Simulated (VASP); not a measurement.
# MgSe (P6_3mc) in VASP: single point with r2SCAN

Aim: the single point of MgSe with r2SCAN.

Program: VASP 6.6.1. These are calculated values, not measurements. Logs are shortened: lines on timing, memory, paths and dates and some standing lists are left out, and cuts for length are marked.

### Step 1. The cell of the first run

The structure is hexagonal, space group P6_3mc (No. 186). The conventional cell has a = 4.221 Å, b = 4.221 Å, c = 6.817 Å, α = 90.00°, β = 90.00°, γ = 120.00°. Within 3.4 Å of Mg (site symmetry 3m) lie 4 Se at 2.57 to 2.58 Å. Within 3.4 Å of Se (site symmetry 3m) lie 4 Mg at 2.57 to 2.58 Å.

### Step 2. Single point, r2SCAN

Input file POSCAR:

```
MgSe
1.0
    4.2214671944      0.0000002887      0.0000000000
   -2.1107338472      3.6558976873      0.0000000000
    0.0000000000      0.0000000000      6.8167180000
Mg Se
2 2
Direct
    0.6666666667      0.3333333333      0.4983120000
    0.3333333333      0.6666666667      0.9983120000
    0.6666666667      0.3333333333      0.8766880000
    0.3333333333      0.6666666667      0.3766880000
```

Input file INCAR.step1:

```
PREC = Accurate ; ENCUT = 520
ISMEAR = 0 ; SIGMA = 0.02
LREAL = False ; LASPH = True
NELM = 100 ; NBANDS = 16
GGA = PE ; ALGO = Normal
EDIFF = 1E-4 ; LWAVE = True
LCHARG = False
```

Input file INCAR.step2:

```
PREC = Accurate ; ENCUT = 520
EDIFF = 1E-6 ; ISMEAR = 0
SIGMA = 0.02 ; LREAL = False
LASPH = True ; NELM = 100
ALGO = Normal ; ISIF = 2
LWAVE = False ; LCHARG = False
METAGGA = R2SCAN ; LMIXTAU = True
NBANDS = 16 ; ISTART = 1
```

Input file KPOINTS:

```
Automatic mesh
0
Gamma
  6 6 4
```

Potentials or basis: VASP PAW PBE potentials, release 64 (Mg, Se).

Run with:

```console
cat potpaw_PBE.64/Mg/POTCAR potpaw_PBE.64/Se/POTCAR > POTCAR
cp INCAR.step1 INCAR
mpirun -np 1 vasp_std > vasp.out
cp INCAR.step2 INCAR
mpirun -np 1 vasp_std > vasp.out
```

OUTCAR:

```text
PREC = Accurate
   ENCUT = 520
   EDIFF = 1E-6
   ISMEAR = 0
   LREAL = False
   LASPH = True
   NELM = 100
   ISIF = 2
   METAGGA = R2SCAN
   ISTART = 1

 ion  position               nearest neighbor table
   1  0.667  0.333  0.498-   4 2.57   4 2.57   4 2.57   3 2.58
   2  0.333  0.667  0.998-   3 2.57   3 2.57   3 2.57   4 2.58
   3  0.667  0.333  0.877-   2 2.57   2 2.57   2 2.57   1 2.58
   4  0.333  0.667  0.377-   1 2.57   1 2.57   1 2.57   2 2.58

  LATTYP: Found a hexagonal cell.
 ALAT       =     4.2214671944
 C/A-ratio  =     1.6147745999

  Lattice vectors:

 A1 = (   4.2214671944,   0.0000002887,   0.0000000000)
 A2 = (  -2.1107338472,   3.6558976873,   0.0000000000)
 A3 = (   0.0000000000,   0.0000000000,   6.8167180000)

Analysis of symmetry for initial positions (statically):
=====================================================================
 Subroutine PRICEL returns:
 Original cell was already a primitive cell.

 Routine SETGRP: Setting up the symmetry group for a
 hexagonal supercell.

 Subroutine GETGRP returns: Found 12 space group operations
 (whereof  6 operations were pure point group operations)
 out of a pool of 24 trial point group operations.

The static configuration has the point symmetry C_3v.
 The point group associated with its full space group is C_6v.

Analysis of symmetry for dynamics (positions and initial velocities):
=====================================================================
 Subroutine PRICEL returns:
 Original cell was already a primitive cell.

 Routine SETGRP: Setting up the symmetry group for a
 hexagonal supercell.

 Subroutine GETGRP returns: Found 12 space group operations
 (whereof  6 operations were pure point group operations)
 out of a pool of 24 trial point group operations.

The dynamic configuration has the point symmetry C_3v.
 The point group associated with its full space group is C_6v.

 Subroutine INISYM returns: Found 12 space group operations
 (whereof  6 operations are pure point group operations),
 and found     1 'primitive' translations

----------------------------------------------------------------------------------------

                                     Primitive cell

  volume of cell :     105.2041

  direct lattice vectors                    reciprocal lattice vectors
     4.221467194  0.000000289  0.000000000     0.236884456  0.136765326  0.000000000
    -2.110733847  3.655897687  0.000000000    -0.000000019  0.273530620  0.000000000
     0.000000000  0.000000000  6.816718000     0.000000000  0.000000000  0.146698162

  length of vectors
     4.221467194  4.221467194  6.816718000     0.273530620  0.273530620  0.146698162

  position of ions in fractional coordinates (direct lattice)
     0.666666667  0.333333333  0.498312000
     0.333333333  0.666666667  0.998312000
     0.666666667  0.333333333  0.876688000
     0.333333333  0.666666667  0.376688000

  ion indices of the primitive-cell ions
   primitive index   ion index
                 1           1
                 2           2
                 3           3
                 4           4

----------------------------------------------------------------------------------------

 KPOINTS: Automatic mesh

Automatic generation of k-mesh.
 Grid dimensions read from file:
 generate k-points for:    6    6    4

 Generating k-lattice:

  Cartesian coordinates                     Fractional coordinates (reciprocal lattice)
     0.039480743  0.022794221  0.000000000     0.166666667 -0.000000000  0.000000000
    -0.000000003  0.045588437  0.000000000     0.000000000  0.166666667  0.000000000
     0.000000000  0.000000000  0.036674540     0.000000000  0.000000000  0.250000000

  Length of vectors
     0.045588437  0.045588437  0.036674540

  Shift w.r.t. Gamma in fractional coordinates (k-lattice)
     0.000000000  0.000000000  0.000000000

 Subroutine IBZKPT returns following result:
 ===========================================

 Found     21 irreducible k-points:

 Following reciprocal coordinates:
            Coordinates               Weight
  0.000000  0.000000  0.000000      1.000000
  0.166667  0.000000  0.000000      6.000000
  0.333333  0.000000  0.000000      6.000000
  0.500000  0.000000  0.000000      3.000000
  0.166667  0.166667  0.000000      6.000000
  0.333333  0.166667  0.000000     12.000000
[... 13 lines left out ...]
  0.333333  0.166667  0.500000     12.000000
  0.333333  0.333333  0.500000      2.000000
   k-points           NKPTS =     21   k-points in BZ     NKDIM =     21   number of bands    NBANDS=     16
   number of dos      NEDOS =    301   number of ions     NIONS =      4
   total plane-waves  NPLWV =  55296
   dimension x,y,z NGX =    32 NGY =   32 NGZ =   54
   dimension x,y,z NGXF=    64 NGYF=   64 NGZF=  108
   ions per type =               2   2
   NGX,Y,Z   is equivalent  to a cutoff of  12.60, 12.60, 13.17 a.u.
   NGXF,Y,Z  is equivalent  to a cutoff of  25.20, 25.20, 26.34 a.u.
 SYSTEM =  unknown system
   PREC   = accura    normal or accurate (medium, high low for compatibility)
   ISTART =      1    job   : 0-new  1-cont  2-samecut
   ICHARG =      0    charge: 1-file 2-atom 10-const
   ISPIN  =      1    spin polarized calculation?
   LNONCOLLINEAR =      F non collinear calculations
   LSORBIT =      F    spin-orbit coupling
   LASPH  =      T    aspherical Exc in radial PAW
   ENCUT  =  520.0 eV  38.22 Ry    6.18 a.u.   7.85  7.85 12.67*2*pi/ulx,y,z
   NELM   =    100;   NELMIN=  2; NELMDL=  0     # of ELM steps
   EDIFF  = 0.1E-05   stopping-criterion for ELM
   LREAL  =      F    real-space projection
[... 7 lines left out ...]
   TEBEG  =    0.0;   TEEND  =   0.0 temperature during run
   PSTRESS=    0.0 pullay stress
   NELECT =      16.0000    total number of electrons
   NUPDOWN=      -1.0000    fix difference up-down
   EMIN   =  10.00;   EMAX   =-10.00  energy-range for DOS
   EFERMI =   0.00;   METHOD = LEGACY
   ISMEAR =     0;   SIGMA  =   0.02  broadening in eV -4-tet -1-fermi 0-gaus
   EFERMI_NEDOS =   21; number of points for ismear=-14 and -15
   IALGO  =     38    algorithm
   IMIX   =      4    mixing-type and parameters
     AMIX     =   0.40;   BMIX     =  1.00
     AMIX_MAG =   1.60;   BMIX_MAG =  1.00
  volume/ion in A,a.u.               =      26.30       177.49
  Fermi-wavevector in a.u.,A,eV,Ry     =   0.873851  1.651338 10.389613  0.763615
  Thomas-Fermi vector in A             =   1.993299
   LORBIT       =      0    0 simple, 1 ext, 2 COOP (PROOUT), +10 PAW based schemes
   METAGGA = R2SCAN    functional components
   LHFCALC =     F    Hartree Fock is set to
   AEXX    =    0.0000 exact exchange contribution
   IVDW    =     0    specifies the selected vdW correction
   LEPSILON=     F    determine dielectric tensor
   LRPA    =     F    only Hartree local field effects (RPA)
 non-spin polarized calculation
 Gauss-broadening in eV      SIGMA  =   0.02
  energy-cutoff  :      520.00
  volume of cell :      105.20
 maximum number of plane-waves:      2850
 NGX is ok and might be reduce to    32
   NGX = 15   NGY = 15   NGZ = 25

 number of electron      16.0000000 magnetization

 Free energy of the ion-electron system (eV)
  ---------------------------------------------------
  ext. energy  EPLUGINS =         0.00000000
  ---------------------------------------------------
  free energy    TOTEN  =       -42.81698425 eV

  energy without entropy =      -42.81698425  energy(sigma->0) =      -42.81698425

 E-fermi :   0.5546     XC(G=0):  -8.5282

 val. band max:        0.4183803243   @ k =   0.0000   0.0000   0.0000
 cond. band min:       3.7592565760   @ k =   0.0000   0.0000   0.0000
 fundamental gap:      3.3408762517
 Fermi energy:         0.5546466620

 k-point     1 :       0.0000    0.0000    0.0000
  band No.  band energies     occupation
      1     -11.6524      2.00000
      2     -11.0505      2.00000
      3      -2.8420      2.00000
      4      -0.0873      2.00000
      5      -0.0873      2.00000
      6       0.3552      2.00000
[... 8 lines left out ...]
     15       8.8976      0.00000
     16       9.7886      0.00000

 k-point     2 :       0.1667    0.0000    0.0000
  band No.  band energies     occupation
      1     -11.5366      2.00000
      2     -10.9933      2.00000
      3      -2.6355      2.00000
      4      -0.8898      2.00000
      5      -0.4997      2.00000
      6      -0.3075      2.00000
[... 8 lines left out ...]
     15       8.9123      0.00000
     16       9.2347      0.00000

 k-point     3 :       0.3333    0.0000    0.0000
  band No.  band energies     occupation
      1     -11.2652      2.00000
      2     -10.8961      2.00000
      3      -2.2409      2.00000
      4      -1.9286      2.00000
      5      -1.5931      2.00000
      6      -0.6564      2.00000
[... 8 lines left out ...]
     15       9.1981      0.00000
     16      10.5935      0.00000

 k-point     4 :       0.5000    0.0000    0.0000
  band No.  band energies     occupation
      1     -11.0827      2.00000
      2     -10.8813      2.00000
      3      -2.6143      2.00000
      4      -2.0851      2.00000
      5      -1.5042      2.00000
      6      -0.8048      2.00000
[... 8 lines left out ...]
     15       9.4489      0.00000
     16      11.2823      0.00000
[... 267 lines left out ...]
 k-point    19 :       0.1667    0.1667    0.5000
  band No.  band energies     occupation
      1     -11.1368      2.00000
      2     -11.1368      2.00000
      3      -2.0687      2.00000
      4      -2.0687      2.00000
      5      -0.6079      2.00000
      6      -0.6079      2.00000
[... 8 lines left out ...]
     15       9.3499      0.00000
     16       9.3499      0.00000

 k-point    20 :       0.3333    0.1667    0.5000
  band No.  band energies     occupation
      1     -10.9820      2.00000
      2     -10.9820      2.00000
      3      -2.5150      2.00000
      4      -2.5150      2.00000
      5      -1.0122      2.00000
      6      -1.0122      2.00000
[... 8 lines left out ...]
     15       9.9339      0.00000
     16       9.9339      0.00000

 k-point    21 :       0.3333    0.3333    0.5000
  band No.  band energies     occupation
      1     -10.9289      2.00000
      2     -10.9289      2.00000
      3      -2.4106      2.00000
      4      -2.4106      2.00000
      5      -1.5655      2.00000
      6      -1.5655      2.00000
[... 8 lines left out ...]
     15       9.8280      0.00000
     16       9.8280      0.00000

------------------------ aborting loop because EDIFF is reached ----------------------------------------

  FORCE on cell =-STRESS in cart. coord.  units (eV):
  Direction    XX          YY          ZZ          XY          YZ          ZX
  --------------------------------------------------------------------------------------
  -------------------------------------------------------------------------------------
  Total       -0.1382064     -0.1382064     -0.1225633     -0.0000000      0.0000000      0.0000000
  in kB       -2.1047763     -2.1047763     -1.8665436     -0.0000000      0.0000000      0.0000000
  external PRESSURE =      -2.0253654 kB  Pullay stress =       0.0000000 kB

 VOLUME and BASIS-vectors are now :
 -----------------------------------------------------------------------------
  energy-cutoff  :      520.00
  volume of cell :      105.20
      direct lattice vectors                 reciprocal lattice vectors
     4.221467194  0.000000289  0.000000000     0.236884456  0.136765326  0.000000000
    -2.110733847  3.655897687  0.000000000    -0.000000019  0.273530620  0.000000000
     0.000000000  0.000000000  6.816718000     0.000000000  0.000000000  0.146698162

 POSITION                                       TOTAL-FORCE (eV/Angst)
 -----------------------------------------------------------------------------------
      2.11073      1.21863      3.39685        -0.000000      0.000000     -0.005397
     -0.00000      2.43727      6.80521         0.000000     -0.000000     -0.005397
      2.11073      1.21863      5.97613        -0.000000     -0.000000      0.005397
     -0.00000      2.43727      2.56778        -0.000000     -0.000000      0.005397
 -----------------------------------------------------------------------------------
    total drift:                               -0.000000     -0.000000      0.009319

  FREE ENERGIE OF THE ION-ELECTRON SYSTEM (eV)
  ---------------------------------------------------
  free  energy   TOTEN  =       -42.8169842462 eV

  energy  without entropy=      -42.8169842462  energy(sigma->0) =      -42.81698425
```

It took 3.1 min on 1 thread of AMD EPYC 7R43 (Zen 3), shared host; peak memory 0.2 GiB.

Results:

```yaml
Free_energy: -42.8170 eV
Pressure: -0.2 GPa
Largest_force: 0.005 eV/Å
Band_gap_on_the_k_mesh: 3.34 eV, direct
```

Forces on the atoms (eV/Å):
```
Mg   0.000  0.000 -0.005
Mg   0.000  0.000 -0.005
Se   0.000  0.000  0.005
Se   0.000  0.000  0.005
```

Levels at points of the mesh, in eV from the valence-band top:
```
           k point  band 5  band 6  band 7  band 8  band 9  band 10  band 11  band 12
(0.00, 0.00, 0.00)   -0.51   -0.06   -0.06    0.00    3.34     4.60     7.42     7.42
(0.50, 0.00, 0.00)   -1.92   -1.22   -0.95   -0.44    4.72     5.22     5.73     7.45
(0.00, 0.00, 0.50)   -0.29   -0.29   -0.29   -0.29    4.84     4.84     7.60     7.60
(0.50, 0.00, 0.50)   -0.87   -0.87   -0.84   -0.84    4.59     4.59     6.20     6.20
```

Caveat: the PAW data sets were made with another functional, which shifts forces and pressure a little.
